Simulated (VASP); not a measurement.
# Ni (Fm-3m) in VASP: notebook

Runs on Ni. Level: PBE. Tasks: single point, relaxation of cell and atoms.

Program: VASP 6.6.1. These are calculated values, not measurements. Logs are shortened: lines on timing, memory, paths and dates and some standing lists are left out, and cuts for length are marked.

**1. The cell of the first run**

The structure is cubic, space group Fm-3m (No. 225). Conventional cell: a = 3.588 Å, b = 3.588 Å, c = 3.588 Å, α = 90.00°, β = 90.00°, γ = 90.00°. Ni (site symmetry m-3m) has 12 Ni at 2.54 Å within 3.3 Å.

**2. Single point, PBE, collinear spin, ferromagnetic start (volume scaled by 1.06)**

INCAR

```
ALGO = Normal
EDIFF = 1E-7
ENCUT = 520
GGA = PE
ISIF = 2
ISMEAR = -1
ISPIN = 2
LASPH = T
LCHARG = F
LMAXMIX = 4
LORBIT = 11
LREAL = F
LWAVE = F
MAGMOM = 1.5
NBANDS = 15
NELM = 150
PREC = Accurate
SIGMA = 0.08
```

KPOINTS

```
k-points
0
Gamma
  18 18 18
```

POSCAR

```
Ni
1.0
    0.0000000000      1.7941120022      1.7941120022
    1.7941120022      0.0000000000      1.7941120022
    1.7941120022      1.7941120022      0.0000000000
Ni
1
Direct
    0.0000000000      0.0000000000      0.0000000000
```

Potentials or basis: VASP PAW PBE potentials, release 64 (Ni).

The run is started by

```
> cat potpaw_PBE.64/Ni/POTCAR > POTCAR
> mpirun -np 1 vasp_std > vasp.out
```

OUTCAR:

```text
EDIFF = 1E-7
   ENCUT = 520
   GGA = PE
   ISIF = 2
   ISMEAR = -1
   ISPIN = 2
   LASPH = T
   LORBIT = 11
   LREAL = F
   NELM = 150
   PREC = Accurate

 ion  position               nearest neighbor table
   1  0.000  0.000  0.000-

  LATTYP: Found a face centered cubic cell.
 ALAT       =     3.5882240044

  Lattice vectors:

 A1 = (   0.0000000000,   1.7941120022,   1.7941120022)
 A2 = (   1.7941120022,   0.0000000000,   1.7941120022)
 A3 = (   1.7941120022,   1.7941120022,   0.0000000000)

Analysis of symmetry for initial positions (statically):
=====================================================================
 Subroutine PRICEL returns:
 Original cell was already a primitive cell.

 Routine SETGRP: Setting up the symmetry group for a
 face centered cubic supercell.

 Subroutine GETGRP returns: Found 48 space group operations
 (whereof 48 operations were pure point group operations)
 out of a pool of 48 trial point group operations.

The static configuration has the point symmetry O_h .

Analysis of symmetry for dynamics (positions and initial velocities):
=====================================================================
 Subroutine PRICEL returns:
 Original cell was already a primitive cell.

 Routine SETGRP: Setting up the symmetry group for a
 face centered cubic supercell.

 Subroutine GETGRP returns: Found 48 space group operations
 (whereof 48 operations were pure point group operations)
 out of a pool of 48 trial point group operations.

The dynamic configuration has the point symmetry O_h .

Analysis of structural, dynamic, and magnetic symmetry:
=====================================================================
 Subroutine PRICEL returns:
 Original cell was already a primitive cell.

 Routine SETGRP: Setting up the symmetry group for a
 face centered cubic supercell.

 Subroutine GETGRP returns: Found 48 space group operations
 (whereof 48 operations were pure point group operations)
 out of a pool of 48 trial point group operations.

The overall configuration has the point symmetry O_h .

 Subroutine INISYM returns: Found 48 space group operations
 (whereof 48 operations are pure point group operations),
 and found     1 'primitive' translations

----------------------------------------------------------------------------------------

                                     Primitive cell

  volume of cell :      11.5499

  direct lattice vectors                    reciprocal lattice vectors
     0.000000000  1.794112002  1.794112002    -0.278689401  0.278689401  0.278689401
     1.794112002  0.000000000  1.794112002     0.278689401 -0.278689401  0.278689401
     1.794112002  1.794112002  0.000000000     0.278689401  0.278689401 -0.278689401

  length of vectors
     2.537257526  2.537257526  2.537257526     0.482704203  0.482704203  0.482704203

  position of ions in fractional coordinates (direct lattice)
     0.000000000  0.000000000  0.000000000

  ion indices of the primitive-cell ions
   primitive index   ion index
                 1           1

----------------------------------------------------------------------------------------

 KPOINTS: k-points

Automatic generation of k-mesh.
 Grid dimensions read from file:
 generate k-points for:   18   18   18

 Generating k-lattice:

  Cartesian coordinates                     Fractional coordinates (reciprocal lattice)
    -0.015482745  0.015482745  0.015482745     0.055555556  0.000000000  0.000000000
     0.015482745 -0.015482745  0.015482745     0.000000000  0.055555556  0.000000000
     0.015482745  0.015482745 -0.015482745     0.000000000  0.000000000  0.055555556

  Length of vectors
     0.026816900  0.026816900  0.026816900

  Shift w.r.t. Gamma in fractional coordinates (k-lattice)
     0.000000000  0.000000000  0.000000000

 Subroutine IBZKPT returns following result:
 ===========================================

 Found    195 irreducible k-points:

 Following reciprocal coordinates:
            Coordinates               Weight
  0.000000  0.000000  0.000000      1.000000
  0.055556  0.000000  0.000000      8.000000
  0.111111  0.000000  0.000000      8.000000
  0.166667  0.000000  0.000000      8.000000
  0.222222  0.000000  0.000000      8.000000
  0.277778  0.000000  0.000000      8.000000
[... 16 lines left out ...]
 -0.277778  0.055556  0.000000     24.000000
 -0.222222  0.055556  0.000000     24.000000
 [... further k-points ...]
   k-points           NKPTS =    195   k-points in BZ     NKDIM =    195   number of bands    NBANDS=     15
   number of dos      NEDOS =    301   number of ions     NIONS =      1
   total plane-waves  NPLWV =   8000
   dimension x,y,z NGX =    20 NGY =   20 NGZ =   20
   dimension x,y,z NGXF=    40 NGYF=   40 NGZF=   40
   ions per type =               1
   NGX,Y,Z   is equivalent  to a cutoff of  13.10, 13.10, 13.10 a.u.
   NGXF,Y,Z  is equivalent  to a cutoff of  26.21, 26.21, 26.21 a.u.
 SYSTEM =  unknown system
   PREC   = accura    normal or accurate (medium, high low for compatibility)
   ISTART =      0    job   : 0-new  1-cont  2-samecut
   ICHARG =      2    charge: 1-file 2-atom 10-const
   ISPIN  =      2    spin polarized calculation?
   LNONCOLLINEAR =      F non collinear calculations
   LSORBIT =      F    spin-orbit coupling
   LASPH  =      T    aspherical Exc in radial PAW
   ENCUT  =  520.0 eV  38.22 Ry    6.18 a.u.   4.72  4.72  4.72*2*pi/ulx,y,z
   NELM   =    150;   NELMIN=  2; NELMDL= -5     # of ELM steps
   EDIFF  = 0.1E-06   stopping-criterion for ELM
   LREAL  =      F    real-space projection
   EDIFFG = 0.1E-05   stopping-criterion for IOM
   NSW    =      0    number of steps for IOM
   IBRION =     -1    ionic relax: 0-MD 1-quasi-New 2-CG
   NFREE  =      0    steps in history (QN), initial steepest desc. (CG)
   ISIF   =      2    stress and relaxation
   ISYM   =      2    0-nonsym 1-usesym 2-fastsym
   POTIM  = 0.5000    time-step for ionic-motion
   TEBEG  =    0.0;   TEEND  =   0.0 temperature during run
   PSTRESS=    0.0 pullay stress
   NELECT =      10.0000    total number of electrons
   NUPDOWN=      -1.0000    fix difference up-down
   EMIN   =  10.00;   EMAX   =-10.00  energy-range for DOS
   EFERMI =   0.00;   METHOD = LEGACY
   ISMEAR =    -1;   SIGMA  =   0.08  broadening in eV -4-tet -1-fermi 0-gaus
   EFERMI_NEDOS =   21; number of points for ismear=-14 and -15
   IALGO  =     38    algorithm
   IMIX   =      4    mixing-type and parameters
     AMIX     =   0.40;   BMIX     =  1.00
     AMIX_MAG =   1.60;   BMIX_MAG =  1.00
  volume/ion in A,a.u.               =      11.55        77.94
  Fermi-wavevector in a.u.,A,eV,Ry     =   1.560326  2.948588 33.124969  2.434617
  Thomas-Fermi vector in A             =   2.663554
   LORBIT       =     11    0 simple, 1 ext, 2 COOP (PROOUT), +10 PAW based schemes
   GGA     = PE    functional components
   LHFCALC =     F    Hartree Fock is set to
   AEXX    =    0.0000 exact exchange contribution
   IVDW    =     0    specifies the selected vdW correction
   LEPSILON=     F    determine dielectric tensor
   LRPA    =     F    only Hartree local field effects (RPA)
 spin polarized calculation
  energy-cutoff  :      520.00
  volume of cell :       11.55
 maximum number of plane-waves:       331
   NGX =  9   NGY =  9   NGZ =  9

 number of electron      10.0000000 magnetization       1.5000000

 number of electron       9.9999992 magnetization       0.6281739

 Free energy of the ion-electron system (eV)
  ---------------------------------------------------
  ext. energy  EPLUGINS =         0.00000000
  ---------------------------------------------------
  free energy    TOTEN  =        -5.46778596 eV

  energy without entropy =       -5.43090303  energy(sigma->0) =       -5.44934450

 E-fermi :   8.5520     XC(G=0): -12.9065

 val. band max:        8.5478571798   @ k =  -0.4444   0.5000   0.0556
 cond. band min:       8.5590233369   @ k =   0.3889   0.0556   0.0000
 fundamental gap:      0.0111661571
 Fermi energy:         8.5519696257

 spin component 1

 k-point     1 :       0.0000    0.0000    0.0000
  band No.  band energies     occupation
      1      -0.0445      1.00000
      2       6.2727      1.00000
      3       6.2727      1.00000
      4       6.2728      1.00000
      5       7.3492      1.00000
      6       7.3492      1.00000
      7      31.7707      0.00000
      8      35.1666      0.00000
      9      35.1666      0.00000
     10      35.1666      0.00000
     11      37.9371      0.00000
     12      37.9371      0.00000
     13      37.9371      0.00000
     14      41.0233      0.00000
     15      46.6804      0.00000

 k-point     2 :       0.0556    0.0000    0.0000
  band No.  band energies     occupation
      1       0.0712      1.00000
      2       6.2446      1.00000
      3       6.2975      1.00000
      4       6.2975      1.00000
      5       7.3388      1.00000
      6       7.3388      1.00000
      7      31.3346      0.00000
      8      33.6832      0.00000
      9      34.8566      0.00000
     10      34.8566      0.00000
     11      38.3909      0.00000
     12      38.3909      0.00000
     13      39.0058      0.00000
     14      41.8892      0.00000
     15      45.5103      0.00000
[... 365 lines left out ...]
      3       6.4407      1.00000
      4       6.4921      1.00000
      5       7.4049      1.00000
      6       7.7187      0.99997
      7      20.2811      0.00000
      8      29.5117      0.00000
      9      32.5714      0.00000
     10      34.4470      0.00000
     11      36.1350      0.00000
     12      37.6995      0.00000
     13      41.4369      0.00000
     14      44.6589      0.00000
     15      47.0388      0.00000

 k-point    24 :      -0.2222    0.0556    0.0000
  band No.  band energies     occupation
      1       2.0562      1.00000
      2       5.9390      1.00000
      3       6.4848      1.00000
      4       6.5253      1.00000
      5       7.2590      1.00000
      6       7.5426      1.00000
      7      22.9108      0.00000
      8      29.8246      0.00000
      9      33.2349      0.00000
     10      34.9333      0.00000
     11      37.3425      0.00000
     12      37.7384      0.00000
     13      41.9053      0.00000
     14      42.6538      0.00000
     15      45.5314      0.00000

 [... further k-points ...]

 spin component 2

 k-point     1 :       0.0000    0.0000    0.0000
  band No.  band energies     occupation
      1      -0.0837      1.00000
      2       7.0234      1.00000
      3       7.0234      1.00000
      4       7.0234      1.00000
      5       7.9433      0.99950
      6       7.9433      0.99950
      7      31.5977      0.00000
      8      35.1550      0.00000
      9      35.1550      0.00000
     10      35.1550      0.00000
     11      38.0284      0.00000
     12      38.0284      0.00000
     13      38.0284      0.00000
     14      40.8910      0.00000
     15      46.8523      0.00000

 k-point     2 :       0.0556    0.0000    0.0000
  band No.  band energies     occupation
      1       0.0321      1.00000
      2       6.9913      1.00000
      3       7.0492      1.00000
      4       7.0492      1.00000
      5       7.9322      0.99957
      6       7.9322      0.99957
      7      31.2108      0.00000
      8      33.6676      0.00000
      9      34.8670      0.00000
     10      34.8670      0.00000
     11      38.4558      0.00000
     12      38.4558      0.00000
     13      39.0104      0.00000
     14      41.8096      0.00000
     15      45.6598      0.00000
[... 365 lines left out ...]
      3       7.0990      1.00000
      4       7.1560      1.00000
      5       8.0971      0.99662
      6       8.4091      0.85649
      7      20.4433      0.00000
      8      29.5233      0.00000
      9      32.5219      0.00000
     10      34.5567      0.00000
     11      36.1473      0.00000
     12      37.6923      0.00000
     13      41.4506      0.00000
     14      44.7348      0.00000
     15      47.1616      0.00000

 k-point    24 :      -0.2222    0.0556    0.0000
  band No.  band energies     occupation
      1       2.0406      1.00000
      2       6.6037      1.00000
      3       7.1748      1.00000
      4       7.2290      1.00000
      5       7.9056      0.99969
      6       8.2038      0.98728
      7      23.0327      0.00000
      8      29.8412      0.00000
      9      33.1799      0.00000
     10      35.0160      0.00000
     11      37.3674      0.00000
     12      37.7042      0.00000
     13      41.8971      0.00000
     14      42.7501      0.00000
     15      45.6549      0.00000

 [... further k-points ...]

------------------------ aborting loop because EDIFF is reached ----------------------------------------

  FORCE on cell =-STRESS in cart. coord.  units (eV):
  Direction    XX          YY          ZZ          XY          YZ          ZX
  --------------------------------------------------------------------------------------
  -------------------------------------------------------------------------------------
  Total       -0.7112989     -0.7112989     -0.7112989     -0.0000000     -0.0000000      0.0000000
  in kB      -98.6697626    -98.6697626    -98.6697626     -0.0000000     -0.0000000      0.0000000
  external PRESSURE =     -98.6697626 kB  Pullay stress =       0.0000000 kB

 VOLUME and BASIS-vectors are now :
 -----------------------------------------------------------------------------
  energy-cutoff  :      520.00
  volume of cell :       11.55
      direct lattice vectors                 reciprocal lattice vectors
     0.000000000  1.794112002  1.794112002    -0.278689401  0.278689401  0.278689401
     1.794112002  0.000000000  1.794112002     0.278689401 -0.278689401  0.278689401
     1.794112002  1.794112002  0.000000000     0.278689401  0.278689401 -0.278689401

 POSITION                                       TOTAL-FORCE (eV/Angst)
 -----------------------------------------------------------------------------------
      0.00000      0.00000      0.00000        -0.000000     -0.000000     -0.000000
 -----------------------------------------------------------------------------------
    total drift:                                0.000000      0.000000      0.000000

  FREE ENERGIE OF THE ION-ELECTRON SYSTEM (eV)
  ---------------------------------------------------
  free  energy   TOTEN  =        -5.4677859633 eV

  energy  without entropy=       -5.4309030299  energy(sigma->0) =       -5.44934450

 total charge

# of ion       s       p       d       tot
------------------------------------------
    1        0.473   0.447   8.291   9.210

 magnetization (x)

# of ion       s       p       d       tot
------------------------------------------
    1       -0.006  -0.024   0.676   0.645
```

Wall time 41 s (1 thread of Intel Xeon Platinum 8559C (Emerald Rapids), shared host); peak memory 0.17 GiB.

Results:

```yaml
Free_energy: -5.4678 eV
Pressure: -9.9 GPa
Net_moment: 0.63 μB per cell
Site_moments: Ni +0.65 μB
Valence_electrons_inside_the_program's_atomic_spheres: Ni 9.21
```

Levels at points of the mesh, in eV from the Fermi level:
Spin up:
| k point | band 3 | band 4 | band 5 | band 6 | band 7 | band 8 |
| --- | --- | --- | --- | --- | --- | --- |
| (0.00, 0.00, 0.00) | -2.28 | -2.28 | -1.20 | -1.20 | 23.22 | 26.61 |
| (0.50, 0.00, 0.00) | -2.26 | -0.61 | -0.61 | -0.18 | 5.26 | 21.74 |
| (0.50, 0.50, 0.00) | -0.56 | -0.49 | -0.49 | 2.42 | 8.70 | 14.28 |
Spin down:
```
           k point  band 1  band 2  band 3  band 4  band 5  band 6  band 7  band 8  band 9  band 10
(0.00, 0.00, 0.00)   -8.64   -1.53   -1.53   -1.53   -0.61   -0.61   23.05   26.60   26.60    26.60
(0.50, 0.00, 0.00)   -4.08   -1.64   -1.64   -0.24    0.15    0.15    5.67   21.59   23.74    23.74
(0.50, 0.50, 0.00)   -3.94   -3.27    0.06    0.36    0.36    2.37    8.94   14.29   14.29    19.15
```

Caveat: the cell differs from its parent crystal (volume scaled by 1.06).

**3. Relaxation of cell and atoms, PBE, collinear spin, ferromagnetic start**

This run uses another cell than the first one, of 11.12 Å³/atom, 0.963 times its volume.

INCAR

```
PREC     = Accurate       # precision mode
ENCUT    = 600            # plane-wave cutoff, eV
EDIFF    = 1E-7           # SCF threshold, eV
ISMEAR   = -1             # smearing method
SIGMA    = 0.08           # smearing width, eV
LREAL    = False          # projectors in reciprocal space
LASPH    = True           # aspherical terms in the spheres
NELM     = 150            # most SCF steps
ALGO     = Normal         # electronic algorithm
ISIF     = 3              # what is computed and relaxed
LWAVE    = False          # write WAVECAR
LCHARG   = False          # write CHGCAR
ISPIN    = 2              # spin polarisation
MAGMOM   = 1.5            # initial moments
LORBIT   = 11             # projections on sites
LMAXMIX  = 4              # l up to which the mixer works
GGA      = PE             # functional
IBRION   = 2              # ionic algorithm
NSW      = 100            # ionic steps
EDIFFG   = -0.005         # ionic threshold
```

KPOINTS

```
regular mesh
0
Gamma
  18 18 18
```

POSCAR

```
Ni
1.0
    0.0000000000      1.7717639764      1.7717639764
    1.7717639764      0.0000000000      1.7717639764
    1.7717639764      1.7717639764      0.0000000000
Ni
1
Direct
    0.0000000000      0.0000000000      0.0000000000
```

Potentials or basis: VASP PAW PBE potentials, release 64 (Ni).

The run is started by

```
> cat potpaw_PBE.64/Ni/POTCAR > POTCAR
> mpirun -np 1 vasp_std > vasp.out
```

Wall time 72 s (1 thread of Intel Xeon Platinum 8488C (Sapphire Rapids), shared host); peak memory 0.17 GiB.

Results (log left out):

- Free energy: -5.4890 eV
- Relaxed volume: 10.89 Å³/atom
- Relaxed cell: a = 2.488 Å, b = 2.488 Å, c = 2.488 Å, α = 60.00°, β = 60.00°, γ = 60.00°
- Space group after relaxing (to 0.05 Å): Fm-3m (No. 225)
- Energy gained by relaxing: 3.0 meV/atom
- Ionic steps: 3
- Pressure after relaxing: 0.0 GPa
- Net moment: 0.62 μB per cell
- Site moments: Ni +0.63 μB
- Valence electrons inside the program's atomic spheres: Ni 9.31

Step by step:
```csv
step,energy change (eV),largest force (eV/Å),pressure (GPa),volume (Å³)
1,0.0000,0.0000,-3.95,11.12
2,-0.0006,0.0000,3.83,10.69
3,-0.0030,0.0000,0.02,10.89
```

Final structure:
```
CELL_PARAMETERS angstrom
0.00000 1.75924 1.75924
1.75924 0.00000 1.75924
1.75924 1.75924 0.00000
ATOMIC_POSITIONS crystal
Ni 0.00000 0.00000 0.00000
```

Levels at points of the mesh, in eV from the Fermi level:
Spin up:
```tsv
k point	band 1	band 2	band 3	band 4	band 5	band 6	band 7	band 8	band 9	band 10
(0.00, 0.00, 0.00)	-9.00	-2.41	-2.41	-2.41	-1.24	-1.24	23.72	27.58	27.58	27.58
(0.50, 0.00, 0.00)	-4.81	-2.40	-2.40	-0.59	-0.59	-0.28	5.67	22.21	24.67	24.67
(0.50, 0.50, 0.00)	-4.63	-4.17	-0.54	-0.45	-0.45	2.46	9.22	14.82	14.82	19.73
```
Spin down:
```
           k point  band 1  band 2  band 3  band 4  band 5  band 6  band 7  band 8  band 9  band 10
(0.00, 0.00, 0.00)   -9.03   -1.68   -1.68   -1.68   -0.66   -0.66   23.57   27.56   27.56    27.56
(0.50, 0.00, 0.00)   -4.39   -1.79   -1.79   -0.34    0.16    0.16    6.08   22.07   24.75    24.75
(0.50, 0.50, 0.00)   -4.29   -3.57    0.07    0.39    0.39    2.42    9.46   14.83   14.83    19.89
```
